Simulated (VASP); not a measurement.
# BeAs4Ru (F-43m) in VASP: relaxation of cell and atoms with PBE

Aim: the relaxation of cell and atoms of BeAs4Ru with PBE.

All numbers are computed with VASP 6.6.1; they aren't measurements. Logs are shortened: lines on timing, memory, paths and dates and some standing lists are left out, and cuts for length are marked.

### 1 The cell of the first run

It takes space group F-43m (No. 216, cubic). The conventional cell has a = 7.548 Å, b = 7.548 Å, c = 7.548 Å, α = 90.00°, β = 90.00°, γ = 90.00°. Be (site symmetry -43m) has 12 As at 3.13 Å and 4 Ru at 3.27 Å within 4.1 Å. As (site symmetry 3m) has 6 As at 2.65 to 2.69 Å and 3 Be at 3.13 Å and 3 Ru at 3.13 Å within 3.5 Å. Within 4.1 Å of Ru (site symmetry -43m) lie 12 As at 3.13 Å and 4 Be at 3.27 Å.

The cell was generated, and may not be a known phase.

### 2 Relaxation of cell and atoms, PBE

File INCAR:

```
  ALGO = Normal
  EDIFF = 1E-6
  EDIFFG = -0.01
  ENCUT = 600
  GGA = PE
  IBRION = 2
  ISIF = 3
  ISMEAR = 0
  LASPH = T
  LCHARG = F
  LREAL = F
  LWAVE = F
  NELM = 100
  NSW = 100
  PREC = Accurate
  SIGMA = 0.1
```

File KPOINTS:

```
k-points
0
Gamma
  10 10 10
```

File POSCAR:

```
BeAs4Ru
1.0
    0.0000000000      3.7741659023      3.7741659023
    3.7741659023      0.0000000000      3.7741659023
    3.7741659023      3.7741659023      0.0000000000
Be As Ru
1 4 1
Direct
    0.2500000000      0.2500000000      0.2500000000
    0.6239244051      0.6239244051      0.1282267848
    0.6239244051      0.1282267848      0.6239244051
    0.1282267848      0.6239244051      0.6239244051
    0.6239244051      0.6239244051      0.6239244051
    0.0000000000      0.0000000000      0.0000000000
```

Potentials or basis: VASP PAW PBE potentials, release 64 (Be, As, Ru_pv).

Started as:

```console
$ cat potpaw_PBE.64/Be/POTCAR potpaw_PBE.64/As/POTCAR potpaw_PBE.64/Ru_pv/POTCAR > POTCAR
$ mpirun -np 1 vasp_std > vasp.out
```

OUTCAR:

```text
EDIFF = 1E-6
   EDIFFG = -0.01
   ENCUT = 600
   GGA = PE
   IBRION = 2
   ISIF = 3
   ISMEAR = 0
   LASPH = T
   LREAL = F
   NELM = 100
   NSW = 100
   PREC = Accurate

 ion  position               nearest neighbor table
   1  0.250  0.250  0.250-
   2  0.624  0.624  0.128-   3 2.65   4 2.65   5 2.65   3 2.69   4 2.69   5 2.69   6 3.13   6 3.13
                             6 3.13
   3  0.624  0.128  0.624-   2 2.65   4 2.65   5 2.65   4 2.69   2 2.69   5 2.69   6 3.13   6 3.13
                             6 3.13
   4  0.128  0.624  0.624-   2 2.65   3 2.65   5 2.65   3 2.69   2 2.69   5 2.69   6 3.13   6 3.13
                             6 3.13
   5  0.624  0.624  0.624-   2 2.65   3 2.65   4 2.65   4 2.69   3 2.69   2 2.69   6 3.13   6 3.13
                             6 3.13
   6  0.000  0.000  0.000-   2 3.13   3 3.13   4 3.13   5 3.13   5 3.13   5 3.13   3 3.13   4 3.13
                             2 3.13   2 3.13   4 3.13   3 3.13

  LATTYP: Found a face centered cubic cell.
 ALAT       =     7.5483318046

  Lattice vectors:

 A1 = (   0.0000000000,   3.7741659023,   3.7741659023)
 A2 = (   3.7741659023,   0.0000000000,   3.7741659023)
 A3 = (   3.7741659023,   3.7741659023,   0.0000000000)

Analysis of symmetry for initial positions (statically):
=====================================================================
 Subroutine PRICEL returns:
 Original cell was already a primitive cell.

 Routine SETGRP: Setting up the symmetry group for a
 face centered cubic supercell.

 Subroutine GETGRP returns: Found 24 space group operations
 (whereof 24 operations were pure point group operations)
 out of a pool of 48 trial point group operations.

The static configuration has the point symmetry T_d .

Analysis of symmetry for dynamics (positions and initial velocities):
=====================================================================
 Subroutine PRICEL returns:
 Original cell was already a primitive cell.

 Routine SETGRP: Setting up the symmetry group for a
 face centered cubic supercell.

 Subroutine GETGRP returns: Found 24 space group operations
 (whereof 24 operations were pure point group operations)
 out of a pool of 48 trial point group operations.

The dynamic configuration has the point symmetry T_d .

 Subroutine INISYM returns: Found 24 space group operations
 (whereof 24 operations are pure point group operations),
 and found     1 'primitive' translations

----------------------------------------------------------------------------------------

                                     Primitive cell

  volume of cell :     107.5209

[... 109 lines left out ...]
   EMIN   =  10.00;   EMAX   =-10.00  energy-range for DOS
   EFERMI =   0.00;   METHOD = LEGACY
   ISMEAR =     0;   SIGMA  =   0.10  broadening in eV -4-tet -1-fermi 0-gaus
   EFERMI_NEDOS =   21; number of points for ismear=-14 and -15
   IALGO  =     38    algorithm
   IMIX   =      4    mixing-type and parameters
     AMIX     =   0.40;   BMIX     =  1.00
     AMIX_MAG =   1.60;   BMIX_MAG =  1.00
  volume/ion in A,a.u.               =      17.92       120.93
  Fermi-wavevector in a.u.,A,eV,Ry     =   1.136784  2.148211 17.582513  1.292278
  Thomas-Fermi vector in A             =   2.273489
   LORBIT       =      0    0 simple, 1 ext, 2 COOP (PROOUT), +10 PAW based schemes
   GGA     = PE    functional components
   LHFCALC =     F    Hartree Fock is set to
   AEXX    =    0.0000 exact exchange contribution
   IVDW    =     0    specifies the selected vdW correction
   LEPSILON=     F    determine dielectric tensor
   LRPA    =     F    only Hartree local field effects (RPA)
 conjugate gradient relaxation of ions
 non-spin polarized calculation
 Gauss-broadening in eV      SIGMA  =   0.10
  energy-cutoff  :      600.00
  volume of cell :      107.52
 maximum number of plane-waves:      3647
 NGX is ok and might be reduce to    48

--------------------------------------- Ionic step        1  -------------------------------------------

 number of electron      36.0000002 magnetization

 Free energy of the ion-electron system (eV)
  ---------------------------------------------------
  ext. energy  EPLUGINS =         0.00000000
  ---------------------------------------------------
  free energy    TOTEN  =       -25.62283716 eV

  energy without entropy =      -25.59280415  energy(sigma->0) =      -25.60782065

------------------------ aborting loop because EDIFF is reached ----------------------------------------

  FORCE on cell =-STRESS in cart. coord.  units (eV):
  Direction    XX          YY          ZZ          XY          YZ          ZX
  --------------------------------------------------------------------------------------
  -------------------------------------------------------------------------------------
  Total        0.1359049      0.1359049      0.1359049      0.0000000     -0.0000000      0.0000000
  in kB        2.0251288      2.0251288      2.0251288      0.0000000     -0.0000000      0.0000000
  external PRESSURE =       2.0251288 kB  Pullay stress =       0.0000000 kB
[... 107 lines left out ...]
--------------------------------------- Ionic step        4  -------------------------------------------

 number of electron      36.0000001 magnetization

 Free energy of the ion-electron system (eV)
  ---------------------------------------------------
  ext. energy  EPLUGINS =         0.00000000
  ---------------------------------------------------
  free energy    TOTEN  =       -25.62317149 eV

  energy without entropy =      -25.59319016  energy(sigma->0) =      -25.60818083

 E-fermi :   6.7055     XC(G=0): -10.7375

 val. band max:        6.7021703727   @ k =   0.5000   0.2000   0.0000
 cond. band min:       6.7307990666   @ k =   0.4000   0.4000   0.0000
 fundamental gap:      0.0286286939
 Fermi energy:         6.7055456649

 k-point     1 :       0.0000    0.0000    0.0000
  band No.  band energies     occupation
      1     -35.2454      2.00000
      2     -35.2454      2.00000
      3     -35.2454      2.00000
      4      -8.8002      2.00000
      5      -2.7391      2.00000
      6      -2.7391      2.00000
[... 589 lines left out ...]
     21       7.5473      0.00000
     22       8.7968      0.00000

 [... further k-points ...]

------------------------ aborting loop because EDIFF is reached ----------------------------------------

  FORCE on cell =-STRESS in cart. coord.  units (eV):
  Direction    XX          YY          ZZ          XY          YZ          ZX
  --------------------------------------------------------------------------------------
  -------------------------------------------------------------------------------------
  Total       -0.0002643     -0.0002643     -0.0002643      0.0000000      0.0000000      0.0000000
  in kB       -0.0039301     -0.0039301     -0.0039301      0.0000000      0.0000000      0.0000000
  external PRESSURE =      -0.0039301 kB  Pullay stress =       0.0000000 kB
[... 21 lines left out ...]
  FREE ENERGIE OF THE ION-ELECTRON SYSTEM (eV)
  ---------------------------------------------------
  free  energy   TOTEN  =       -25.6231714917 eV

  energy  without entropy=      -25.5931901596  energy(sigma->0) =      -25.60818083

 reached required accuracy - stopping structural energy minimisation
```

OSZICAR:

```text
N       E                     dE             d eps       ncg     rms          rms(c)
DAV:   1     0.196876455504E+03    0.19688E+03   -0.18944E+04  2404   0.163E+03
DAV:   2    -0.102403481342E+02   -0.20712E+03   -0.20158E+03  2364   0.302E+02
DAV:   3    -0.253590138518E+02   -0.15119E+02   -0.14745E+02  2918   0.714E+01
DAV:   4    -0.257592510406E+02   -0.40024E+00   -0.39664E+00  2548   0.102E+01
[... 27 lines left out ...]
DAV:   1    -0.256232974401E+02   -0.14497E-03   -0.22771E-03  2178   0.354E-01    0.103E-01
DAV:   2    -0.256241250171E+02   -0.82758E-03   -0.66639E-03  2648   0.432E-01    0.266E-01
DAV:   3    -0.256231649023E+02    0.96011E-03   -0.36394E-03  2700   0.316E-01    0.103E-02
DAV:   4    -0.256231712591E+02   -0.63568E-05   -0.90663E-05  2402   0.490E-02    0.633E-03
DAV:   5    -0.256231714917E+02   -0.23262E-06   -0.42525E-06  2184   0.122E-02
   4 F= -.25623171E+02 E0= -.25608181E+02  d E =-.188857E-04
```

CONTCAR:

```text
BeAs4Ru
   1.00000000000000
     0.0000000000000000    3.7770246314262370    3.7770246314262370
     3.7770246314262370    0.0000000000000000    3.7770246314262370
     3.7770246314262370    3.7770246314262370    0.0000000000000000
  Be              As              Ru
     1     4     1
Direct
     0.2500000000000000    0.2500000000000000    0.2500000000000000
     0.6240893693945854    0.6240893693945854    0.1277318919162383
     0.6240893693945854    0.1277318919162383    0.6240893693945854
     0.1277318919162383    0.6240893693945854    0.6240893693945854
     0.6240893693945854    0.6240893693945854    0.6240893693945854
     0.0000000000000000    0.0000000000000000    0.0000000000000000

  0.00000000E+00  0.00000000E+00  0.00000000E+00
  0.00000000E+00  0.00000000E+00  0.00000000E+00
  0.00000000E+00  0.00000000E+00  0.00000000E+00
  0.00000000E+00  0.00000000E+00  0.00000000E+00
  0.00000000E+00  0.00000000E+00  0.00000000E+00
  0.00000000E+00  0.00000000E+00  0.00000000E+00
```

It took 4.3 min on 1 thread of Intel Xeon 6975P-C (Granite Rapids), shared host; peak memory 0.41 GiB.

What came out:

| Quantity | Value |
| --- | --- |
| Free energy | -25.6232 eV |
| Relaxed volume | 17.96 Å³/atom |
| Relaxed cell | a = 5.342 Å, b = 5.342 Å, c = 5.342 Å, α = 60.00°, β = 60.00°, γ = 60.00° |
| Space group after relaxing (to 0.1 Å) | F-43m (No. 216) |
| Energy gained by relaxing | 0.1 meV/atom |
| Ionic steps | 4 |
| Pressure after relaxing | 0.0 GPa |
| Band gap on the k mesh | zero (bands 18 and 19 overlap by 0.97 eV) |

Step by step:
```csv
step,energy change (eV),largest force (eV/Å),pressure (GPa),volume (Å³)
1,0.0000,0.0405,0.20,107.52
2,-0.0003,0.0038,-0.09,107.87
3,-0.0003,0.0103,-0.03,107.81
4,-0.0003,0.0014,0.00,107.77
```

Final structure:
```cif
data_structure
_symmetry_space_group_name_H-M 'P 1'
_symmetry_Int_Tables_number 1
_cell_length_a 5.3415
_cell_length_b 5.3415
_cell_length_c 5.3415
_cell_angle_alpha 60.000
_cell_angle_beta 60.000
_cell_angle_gamma 60.000
_cell_volume 107.77
loop_
_atom_site_label
_atom_site_type_symbol
_atom_site_fract_x
_atom_site_fract_y
_atom_site_fract_z
_atom_site_occupancy
Be1 Be 0.25000 0.25000 0.25000 1
As1 As 0.62409 0.62409 0.12773 1
As2 As 0.62409 0.12773 0.62409 1
As3 As 0.12773 0.62409 0.62409 1
As4 As 0.62409 0.62409 0.62409 1
Ru1 Ru 0.00000 0.00000 0.00000 1
```

Levels at points of the mesh, in eV from the Fermi level:
```
           k point  band 16  band 17  band 18  band 19  band 20  band 21
(0.00, 0.00, 0.00)    -0.50    -0.50     0.59     0.59     1.12     1.12
(0.50, 0.00, 0.00)    -1.57    -1.15    -0.29    -0.29     0.36     0.78
(0.50, 0.50, 0.00)    -1.67    -0.74    -0.37    -0.37    -0.12    -0.05
```

The gap in the log of VASP goes by the Fermi energy; the results here count the filled bands.